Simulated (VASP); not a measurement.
Cr, 2 atoms in the cell. Symmetry: I4/mmm, No. 139, tetragonal system. Conventional cell: a = 2.804 Å, b = 2.804 Å, c = 2.820 Å, α = 90.00°, β = 90.00°, γ = 90.00°. Cr (site symmetry 4/mmm) has 14 Cr at 2.43 to 2.82 Å within 3.2 Å. 

```yaml
Program: VASP 6.6.1
Task: single point
Functional: PBEsol
Potentials_or_basis: VASP PAW PBE potentials, release 64 (Cr_pv)
Cutoff: 520 eV
k_mesh: 18 × 18 × 18
Occupations: methfessel-paxton, width 0.1 eV
Spin: collinear spin, antiferromagnetic start
Starting_moments: "[1.0, -1.0] μB"
Dipole_correction: no
Further_INCAR_settings: ALGO = Normal; EDIFF = 1e-06; NBANDS = 23
```

Potentials or basis: VASP PAW PBE potentials, release 64 (Cr_pv).

Run with:

```bash
$ cat potpaw_PBE.64/Cr_pv/POTCAR > POTCAR
$ mpirun -np 1 vasp_std > vasp.out
```

Hardware: 1 thread of AMD EPYC (Zen 3) (shared host).

Question: How long does it take, and how much memory?

Answer: It took 8.8 min on 1 thread of AMD EPYC (Zen 3) (shared host), peak memory 0.43 GiB. Counts: scf iterations 13, k points 550.
